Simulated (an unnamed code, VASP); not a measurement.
One calculation of CuAg2Cl6, two programs

```
Cu Ag Cl
1.0
     6.53647    0.00000    0.00000
    -3.26823    5.66075    0.00000
    -3.26823    1.88692    5.54575
Cu Ag Cl
1 2 6
Direct
  0.50000 0.50000 0.50010
  0.76570 0.23430 0.29700
  0.23430 0.76570 0.70300
  0.37217 0.26833 0.25641
  0.73167 0.84743 0.25641
  0.15257 0.62783 0.25641
  0.62783 0.73167 0.74359
  0.26833 0.15257 0.74359
  0.84743 0.37217 0.74359
```

Alike in both runs: task single point; functional PBE; k mesh 6 × 6 × 6; no spin polarisation.

|  | VASP | unnamed code |
| --- | --- | --- |
| version | VASP 6.6.1 | unnamed code |
| potentials or method | VASP PAW PBE potentials, release 64 (Cu, Ag, Cl) | PAW plane waves |
| plane-wave cutoff (eV) | 520 | 420 |
| occupations | fermi-dirac, width 0.1 eV | fermi-dirac |
| valence electrons in the cell | 75 | 99 |

The unnamed code gave:

- gap on the k mesh at the Fermi level (eV): none
- pressure (GPa): -0.1
- traceless stress, the component that is largest in VASP (GPa): 0.94
- rms of the force components (eV/Å): 0.135

Q: Which values does VASP return?

A: gap on the k mesh at the Fermi level (eV): none; pressure (GPa): -0.1; traceless stress, the component that is largest in VASP (GPa): 0.98; rms of the force components (eV/Å): 0.142.

Atom by atom the forces differ by 0.009 eV/Å (rms over components). A gap of «none» marks a metal or a gap that the smearing closes. VASP's potentials hold 75 valence electrons a cell and the unnamed code's 99, so a difference there can come from the potentials and not from the codes.
